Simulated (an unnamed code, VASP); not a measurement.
# One calculation of SbS2, two programs

File INCAR:

```
PREC = Accurate
ENCUT = 600
EDIFF = 1E-7
ISMEAR = 0
SIGMA = 0.1
LREAL = F
LASPH = T
NELM = 80
ALGO = Normal
ISIF = 3
LWAVE = F
LCHARG = F
GGA = PS
IBRION = 2
NSW = 80
EDIFFG = -0.05
```

The input KPOINTS:

```
regular mesh
0
Gamma
  6 6 2
```

Contents of POSCAR:

```
SbS2
1.0
    3.0159000055      0.0000000000      0.0000000000
   -1.5079500027      2.6118460200      0.0000000000
    0.0000000000      0.0000000000     12.1788945951
Sb S
2 4
Direct
    0.3333333333      0.6666666667      0.2500000000
    0.6666666667      0.3333333333      0.7500000000
    0.3333333333      0.6666666667      0.6266015054
    0.6666666667      0.3333333333      0.1266015054
    0.3333333333      0.6666666667      0.8733984946
    0.6666666667      0.3333333333      0.3733984946
```

Input for the unnamed code:

```yaml
crystal:
  lattice:
    - [3.0159000055, 0.0, 0.0]
    - [-1.5079500027, 2.61184602, 0.0]
    - [0.0, 0.0, 12.1788945951]
  atoms:
    - { symbol: Sb, position: [0.3333333333, 0.6666666667, 0.25] }
    - { symbol: Sb, position: [0.6666666667, 0.3333333333, 0.75] }
    - { symbol: S, position: [0.3333333333, 0.6666666667, 0.6266015054] }
    - { symbol: S, position: [0.6666666667, 0.3333333333, 0.1266015054] }
    - { symbol: S, position: [0.3333333333, 0.6666666667, 0.8733984946] }
    - { symbol: S, position: [0.6666666667, 0.3333333333, 0.3733984946] }
basis:
  ecutwfc: 420
kpoints:
  mp_grid: { grid: [6, 6, 2] }
hamiltonian:
  xc: pbesol
scf:
  occupations: { method: gaussian, width: 0.1 }
output:
  forces: true
  stress: true
  eigenvalues: true
relax:
  adjacent_minimum: "off"
  f_tol: 0.05
  max_steps: 60
  cell: { stress_tol: 0.5 }
```

Alike in both runs: task relaxation of cell and atoms; functional PBEsol; k mesh 6 × 6 × 2; occupations gaussian, width 0.1 eV; no spin polarisation.

|  | VASP | unnamed code |
| --- | --- | --- |
| version | VASP 6.6.1 | unnamed code |
| potentials or method | VASP PAW PBE potentials, release 64 (Sb, S), cutoff 600 eV | scalar-relativistic, plane waves, PAW |
| valence electrons in the cell | 34 | 54 |

The unnamed code gave:

```
gap on the k mesh at the Fermi level, each at its own relaxed structure (eV) : none
relaxed volume (Å³/atom)                                                     : 22.04
relaxed cell length with the largest relative difference (Å)                 : 11.692
```

Estimate VASP's values.

gap on the k mesh at the Fermi level, each at its own relaxed structure (eV): none; relaxed volume (Å³/atom): 22.02; relaxed cell length with the largest relative difference (Å): 11.629.

VASP's potentials were made for PBE, not for PBEsol. A gap of «none» marks a metal or a gap that the smearing closes. VASP's potentials hold 34 valence electrons a cell and the unnamed code's 54, so a difference there can come from the potentials and not from the codes.

The k mesh is coarse, so the values compare programs but aren't converged. Neither program's run includes spin-orbit coupling. Noted on VASP's run: the volume moved by over 15 %.

How long it took:

|  | unnamed code | VASP |
| --- | --- | --- |
| wall time | 26 s | not given |
| run on | 1 thread | 1 core |
| processor | virtual AMD Turin (Zen 5) | Intel Xeon 6975P-C (Granite Rapids) |
| launch command | `dft run input.yaml --threads 1 --pin off --max-ram 2560MiB --backend cpu --events-out ev --progress --plain --runs-dir out` | `mpirun -np 1 vasp_std > vasp.out` |

Each run was timed once on a host shared with other jobs, which can slow it. The unnamed code's time covers its whole relaxation, of 10 steps. The unnamed code was a development build. These times show the scale of the cost.
